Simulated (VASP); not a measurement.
# HC9 in VASP: relaxation of the atoms with r2SCAN+D3(BJ)

Aim: the relaxation of the atoms of HC9 with r2SCAN+D3(BJ).

All numbers are computed with VASP 6.6.1; they aren't measurements. Logs are shortened: lines on timing, memory, paths and dates and some standing lists are left out, and cuts for length are marked.

**1. The cell of the first run**

The cell holds a slab with vacuum, 20 atoms: a = 7.398 Å, b = 7.398 Å, c = 13.000 Å, α = 90.00°, β = 90.00°, γ = 120.00°.

**2. Relaxation of the atoms, r2SCAN+D3(BJ)**

Input file POSCAR:

```
HC9
1.0
    7.3980000000      0.0000000000      0.0000000000
   -3.6990000000      6.4068560000      0.0000000000
    0.0000000000      0.0000000000     13.0000000000
C H
18 2
Direct
    0.0000000000      0.0000000000      0.0769231000
    0.2222222000      0.1111111000      0.0769231000
    0.0000000000      0.3333333000      0.0769231000
    0.2222222000      0.4444444000      0.0769231000
    0.0000000000      0.6666667000      0.0769231000
    0.2222222000      0.7777778000      0.0769231000
    0.3333333000      0.0000000000      0.0769231000
    0.5555556000      0.1111111000      0.0769231000
    0.3333333000      0.3333333000      0.0769231000
    0.5555556000      0.4444444000      0.0769231000
    0.3333333000      0.6666667000      0.0769231000
    0.5555556000      0.7777778000      0.0769231000
    0.6666667000      0.0000000000      0.0769231000
    0.8888889000      0.1111111000      0.0769231000
    0.6666667000      0.3333333000      0.0769231000
    0.8888889000      0.4444444000      0.0769231000
    0.6666667000      0.6666667000      0.0769231000
    0.8888889000      0.7777778000      0.0769231000
    0.6332429000      0.1619884000      0.1892308000
    0.7023925000      0.2833391000      0.1892308000
```

Input file INCAR.step1:

```
SYSTEM = HC9
PREC = Accurate ; ENCUT = 580
ISMEAR = -1 ; SIGMA = 0.05
LREAL = .FALSE. ; LASPH = .TRUE.
NELM = 120 ; GGA = PE
ALGO = Normal ; EDIFF = 1E-5
LWAVE = .TRUE. ; LCHARG = .FALSE.
GGA_COMPAT = .FALSE. ; IBRION = 2
EDIFFG = -0.01 ; NELMIN = 4
NSW = 100 ; NELMDL = -8
NCORE = 4
```

Input file INCAR.step2:

```
SYSTEM = HC9
PREC = Accurate ; ENCUT = 580
EDIFF = 1E-7 ; ISMEAR = -1
SIGMA = 0.05 ; LREAL = .FALSE.
LASPH = .TRUE. ; NELM = 120
ALGO = Normal ; ISIF = 2
LWAVE = .FALSE. ; LCHARG = .FALSE.
METAGGA = R2SCAN ; LMIXTAU = .TRUE.
IVDW = 12 ; VDW_S6 = 1.0
VDW_S8 = 0.78981345 ; VDW_A1 = 0.49484001
VDW_A2 = 5.73083694 ; IBRION = 2
NSW = 45 ; EDIFFG = -0.08
ISTART = 1 ; GGA_COMPAT = .FALSE.
NELMIN = 4 ; NCORE = 4
```

Input file KPOINTS:

```
Automatic mesh
0
G
  2 2 1
  0 0 0
```

Potentials or basis: VASP PAW PBE potentials, release 64 (C, H).

Launch:

```sh
cat potpaw_PBE.64/C/POTCAR potpaw_PBE.64/H/POTCAR > POTCAR
cp INCAR.step1 INCAR
mpirun -np 4 vasp_std > vasp.out
cp INCAR.step2 INCAR
mpirun -np 4 vasp_std > vasp.out
```

OUTCAR:

```text
SYSTEM = HC9
   PREC = Accurate
   ENCUT = 580
   EDIFF = 1E-7
   ISMEAR = -1
   LREAL = .FALSE.
   LASPH = .TRUE.
   NELM = 120
   ISIF = 2
   METAGGA = R2SCAN
   IVDW = 12
   IBRION = 2
   NSW = 45
   EDIFFG = -0.08
   ISTART = 1
   NELMIN = 4
 IVDW          = 12

 ion  position               nearest neighbor table
   1  0.000  0.000  0.077-   2 1.42  14 1.42  18 1.42
   2  0.222  0.111  0.077-   1 1.42   7 1.42   9 1.42
   3  0.000  0.333  0.077-   4 1.42  16 1.42  14 1.42
   4  0.222  0.444  0.077-   3 1.42   9 1.42  11 1.42
   5  0.000  0.667  0.077-   6 1.42  18 1.42  16 1.42
   6  0.222  0.778  0.077-   5 1.42  11 1.42   7 1.42
[... 10 lines left out ...]
  17  0.667  0.667  0.077-  18 1.42  12 1.42  10 1.42
  18  0.889  0.778  0.077-  17 1.42   5 1.42   1 1.42
  19  0.633  0.162  0.189-  20 0.78
  20  0.702  0.283  0.189-  19 0.78

  LATTYP: Found a hexagonal cell.
 ALAT       =     7.3980000000
 C/A-ratio  =     1.7572316842

  Lattice vectors:

 A1 = (   7.3980000000,   0.0000000000,   0.0000000000)
 A2 = (  -3.6990000000,   6.4068560000,   0.0000000000)
 A3 = (   0.0000000000,   0.0000000000,  13.0000000000)

Analysis of symmetry for initial positions (statically):
=====================================================================
 Subroutine PRICEL returns:
 Original cell was already a primitive cell.

 Routine SETGRP: Setting up the symmetry group for a
 hexagonal supercell.

 Subroutine GETGRP returns: Found  1 space group operations
 (whereof  1 operations were pure point group operations)
 out of a pool of 24 trial point group operations.

The static configuration has the point symmetry C_1 .

Analysis of symmetry for dynamics (positions and initial velocities):
=====================================================================
 Subroutine PRICEL returns:
 Original cell was already a primitive cell.

 Routine SETGRP: Setting up the symmetry group for a
 hexagonal supercell.

 Subroutine GETGRP returns: Found  1 space group operations
 (whereof  1 operations were pure point group operations)
 out of a pool of 24 trial point group operations.

The dynamic configuration has the point symmetry C_1 .

 Subroutine INISYM returns: Found  1 space group operations
 (whereof  1 operations are pure point group operations),
 and found     1 'primitive' translations

----------------------------------------------------------------------------------------

[... 94 lines left out ...]
   ions per type =              18   2
   NGX,Y,Z   is equivalent  to a cutoff of  13.48, 13.48, 13.81 a.u.
   NGXF,Y,Z  is equivalent  to a cutoff of  26.97, 26.97, 27.62 a.u.
 SYSTEM =  HC9
   PREC   = accura    normal or accurate (medium, high low for compatibility)
   ISTART =      1    job   : 0-new  1-cont  2-samecut
   ICHARG =      0    charge: 1-file 2-atom 10-const
   ISPIN  =      1    spin polarized calculation?
   LNONCOLLINEAR =      F non collinear calculations
   LSORBIT =      F    spin-orbit coupling
   LASPH  =      T    aspherical Exc in radial PAW
   ENCUT  =  580.0 eV  42.63 Ry    6.53 a.u.  14.53 14.53 25.53*2*pi/ulx,y,z
   NELM   =    120;   NELMIN=  4; NELMDL=  0     # of ELM steps
   EDIFF  = 0.1E-06   stopping-criterion for ELM
   LREAL  =      F    real-space projection
   EDIFFG = -.8E-01   stopping-criterion for IOM
   NSW    =     45    number of steps for IOM
   IBRION =      2    ionic relax: 0-MD 1-quasi-New 2-CG
   NFREE  =      1    steps in history (QN), initial steepest desc. (CG)
   ISIF   =      2    stress and relaxation
   ISYM   =      2    0-nonsym 1-usesym 2-fastsym
   POTIM  = 0.5000    time-step for ionic-motion
   TEBEG  =    0.0;   TEEND  =   0.0 temperature during run
   PSTRESS=    0.0 pullay stress
   NELECT =      74.0000    total number of electrons
   NUPDOWN=      -1.0000    fix difference up-down
   EMIN   =  10.00;   EMAX   =-10.00  energy-range for DOS
   EFERMI =   0.00;   METHOD = LEGACY
   ISMEAR =    -1;   SIGMA  =   0.05  broadening in eV -4-tet -1-fermi 0-gaus
   EFERMI_NEDOS =   21; number of points for ismear=-14 and -15
   IALGO  =     38    algorithm
   IMIX   =      4    mixing-type and parameters
     AMIX     =   0.40;   BMIX     =  1.00
     AMIX_MAG =   1.60;   BMIX_MAG =  1.00
  volume/ion in A,a.u.               =      30.81       207.91
  Fermi-wavevector in a.u.,A,eV,Ry     =   0.807702  1.526336  8.876204  0.652383
  Thomas-Fermi vector in A             =   1.916371
   LORBIT       =      0    0 simple, 1 ext, 2 COOP (PROOUT), +10 PAW based schemes
   METAGGA = R2SCAN    functional components
   LHFCALC =     F    Hartree Fock is set to
   AEXX    =    0.0000 exact exchange contribution
   IVDW    =    12    specifies the selected vdW correction
   LEPSILON=     F    determine dielectric tensor
   LRPA    =     F    only Hartree local field effects (RPA)
 conjugate gradient relaxation of ions
 non-spin polarized calculation
  energy-cutoff  :      580.00
  volume of cell :      616.17
 maximum number of plane-waves:     19581
 NGX is ok and might be reduce to    60

--------------------------------------- Ionic step        1  -------------------------------------------

 number of electron      74.0000002 magnetization

 Free energy of the ion-electron system (eV)
  ---------------------------------------------------
  ext. energy  EPLUGINS =         0.00000000
  ---------------------------------------------------
  free energy    TOTEN  =      -182.06822046 eV

  energy without entropy =     -182.03332852  energy(sigma->0) =     -182.05077449

------------------------ aborting loop because EDIFF is reached ----------------------------------------

 Edisp (eV)   -0.65482

 E8    (eV) :    -0.1457
[... 159 lines left out ...]
  FREE ENERGIE OF THE ION-ELECTRON SYSTEM (eV)
  ---------------------------------------------------
  free  energy   TOTEN  =      -183.5596137434 eV

  energy  without entropy=     -183.5282193530  energy(sigma->0) =     -183.54391655

[... ionic steps 4 to 42 ...]

--------------------------------------- Ionic step       43  -------------------------------------------

 number of electron      74.0000001 magnetization

------------------------ aborting loop because EDIFF is reached ----------------------------------------
[... 111 lines left out ...]
--------------------------------------- Ionic step       45  -------------------------------------------

 number of electron      74.0000001 magnetization

 Free energy of the ion-electron system (eV)
  ---------------------------------------------------
  ext. energy  EPLUGINS =         0.00000000
  ---------------------------------------------------
  free energy    TOTEN  =      -185.04442774 eV

  energy without entropy =     -185.00714632  energy(sigma->0) =     -185.02578703

 E-fermi :  -1.9418     XC(G=0):  -3.4697

 val. band max:       -2.0332096538   @ k =   0.0000   0.0000   0.0000
 cond. band min:      -1.8470987140   @ k =   0.0000   0.0000   0.0000
 fundamental gap:      0.1861109398
 Fermi energy:        -1.9417882729

 k-point     1 :       0.0000    0.0000    0.0000
  band No.  band energies     occupation
      1     -22.7061      2.00000
      2     -20.0187      2.00000
      3     -20.0162      2.00000
      4     -20.0106      2.00000
      5     -20.0095      2.00000
      6     -19.9063      2.00000
[... 244 lines left out ...]
  FREE ENERGIE OF THE ION-ELECTRON SYSTEM (eV)
  ---------------------------------------------------
  free  energy   TOTEN  =      -185.6937732230 eV

  energy  without entropy=     -185.6564918024  energy(sigma->0) =     -185.67513251

 reached required accuracy - stopping structural energy minimisation
```

OUTCAR.step1:

```text
SYSTEM = HC9
   PREC = Accurate
   ENCUT = 580
   ISMEAR = -1
   LREAL = .FALSE.
   LASPH = .TRUE.
   NELM = 120
   GGA = PE
   EDIFF = 1E-5
   IBRION = 2
   EDIFFG = -0.01
   NELMIN = 4
[... 508 lines left out ...]

 val. band max:       -1.9318045516   @ k =   0.0000   0.0000   0.0000
 cond. band min:      -1.8283269701   @ k =   0.0000   0.0000   0.0000
 fundamental gap:      0.1034775815
 Fermi energy:        -1.8802351894

 k-point     1 :       0.0000    0.0000    0.0000
  band No.  band energies     occupation
      1     -21.4022      2.00000
      2     -18.8552      2.00000
      3     -18.8508      2.00000
      4     -18.8200      2.00000
      5     -18.8166      2.00000
      6     -18.7838      2.00000
[... 240 lines left out ...]
  FREE ENERGIE OF THE ION-ELECTRON SYSTEM (eV)
  ---------------------------------------------------
  free  energy   TOTEN  =      -172.4273464408 eV

  energy  without entropy=     -172.3702543397  energy(sigma->0) =     -172.39880039
```

Wall time 2 h (4 MPI ranks of Intel Xeon Platinum 8488C (Sapphire Rapids), shared host); peak memory 0.42 GiB.

What came out:

```
Free energy                  : -185.6938 eV
Energy gained by relaxing    : 148.5 meV/atom
Ionic steps                  : 45
Largest force after relaxing : 0.074 eV/Å
Band gap on the k mesh       : 0.19 eV
Dispersion energy per atom   : -0.032 eV
```

Forces in eV/Å, atoms in the order of the input:
```
C   -0.034 -0.007 -0.021
C    0.048  0.036 -0.030
C    0.033 -0.023 -0.021
C   -0.029  0.011 -0.025
C    0.027 -0.021  0.016
C   -0.013  0.003 -0.041
C   -0.072 -0.002 -0.001
C    0.044  0.006  0.006
C    0.047 -0.038 -0.030
C   -0.074  0.008  0.000
C   -0.046  0.030  0.015
C    0.032  0.020  0.016
C   -0.008 -0.055  0.036
C    0.037  0.022 -0.021
C    0.052 -0.008  0.006
C   -0.009  0.054  0.039
C   -0.017 -0.005 -0.040
C   -0.041 -0.031  0.012
H    0.009 -0.041  0.042
H    0.014  0.041  0.042
```

Step by step:
```tsv
step	energy change (eV)	largest force (eV/Å)	pressure (GPa)
1	0.0000	3.6967	0.29
3	-0.8366	4.1867	0.27
5	-1.8113	2.4090	-0.29
7	-2.2139	1.2112	-0.83
9	-2.3476	0.7969	-0.87
11	-2.4806	1.4310	-0.78
13	-2.6051	0.6858	-0.87
15	-2.6689	0.8238	-0.86
17	-2.7628	0.9750	-0.69
19	-2.8649	0.6128	-0.68
21	-2.9026	0.3840	-0.71
23	-2.9334	0.2954	-0.73
25	-2.9410	0.1426	-0.71
27	-2.9429	0.1231	-0.71
29	-2.9456	0.1370	-0.71
31	-2.9491	0.1118	-0.71
33	-2.9530	0.0964	-0.71
35	-2.9560	0.1532	-0.72
37	-2.9561	0.5189	-0.73
39	-2.9617	0.2212	-0.73
41	-2.9662	0.2673	-0.73
43	-2.9688	0.0874	-0.73
45	-2.9707	0.0742	-0.73
```

Final structure:
```
CELL_PARAMETERS angstrom
7.39800 0.00000 0.00000
-3.69900 6.40686 0.00000
0.00000 0.00000 13.00000
ATOMIC_POSITIONS crystal
C 0.99852 0.00073 0.06735
C 0.21842 0.11055 0.06734
C 0.99672 0.33229 0.06684
C 0.22000 0.44371 0.06736
C 0.99679 0.66715 0.06646
C 0.22025 0.77867 0.06683
C 0.33032 0.99887 0.06648
C 0.55319 0.11054 0.06523
C 0.33009 0.33389 0.06734
C 0.55366 0.44557 0.06645
C 0.33187 0.66709 0.06674
C 0.55186 0.77730 0.06646
C 0.66339 0.00068 0.06573
C 0.88664 0.11215 0.06684
C 0.66486 0.33391 0.06521
C 0.88493 0.44377 0.06571
C 0.66380 0.66577 0.06682
C 0.88700 0.77736 0.06675
H 0.65914 0.16500 0.28244
H 0.72416 0.28034 0.28272
```

Caveat: the k points lie up to 0.49 Å⁻¹ apart; there is no dipole correction, which matters where the two faces differ; the PAW data sets were made with another functional, which shifts forces and pressure a little; the relaxation stopped at a loose force limit of 0.08 eV/Å, so its end isn't a converged minimum.
